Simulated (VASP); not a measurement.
KAs2, 3 atoms in the cell. It takes space group P4/mmm (No. 123, tetragonal). The conventional cell has a = 3.771 Å, b = 3.771 Å, c = 4.444 Å, α = 90.00°, β = 90.00°, γ = 90.00°. K (site symmetry 4/mmm) has 8 As at 2.91 Å and 4 K at 3.77 Å within 3.8 Å. As (site symmetry mmm) has 4 As at 2.67 Å and 4 K at 2.91 Å within 3.5 Å. 

```yaml
Program: VASP 6.6.1
Task: single point
Functional: PBE
Potentials_or_basis: VASP PAW PBE potentials, release 64 (K_sv, As)
Cutoff: 520 eV
k_mesh: 4 × 4 × 4
Occupations: gaussian, width 0.1 eV
Spin: no spin polarisation
Dipole_correction: no
Further_INCAR_settings: ALGO = Normal; EDIFF = 1e-06; NBANDS = 16
```

Potentials or basis: VASP PAW PBE potentials, release 64 (K_sv, As).

Launch:

```bash
$ cat potpaw_PBE.64/K_sv/POTCAR potpaw_PBE.64/As/POTCAR > POTCAR
$ mpirun -np 1 vasp_std > vasp.out
```

Hardware: 1 thread of Intel(R) Xeon(R) 6975P-C (Granite Rapids) (shared host).

Task: Estimate the wall time of this run.

Result: Run time: 9.4 s on 1 thread of Intel(R) Xeon(R) 6975P-C (Granite Rapids) (shared host), peak memory 0.17 GiB. Counts: scf iterations 14, k points 18.
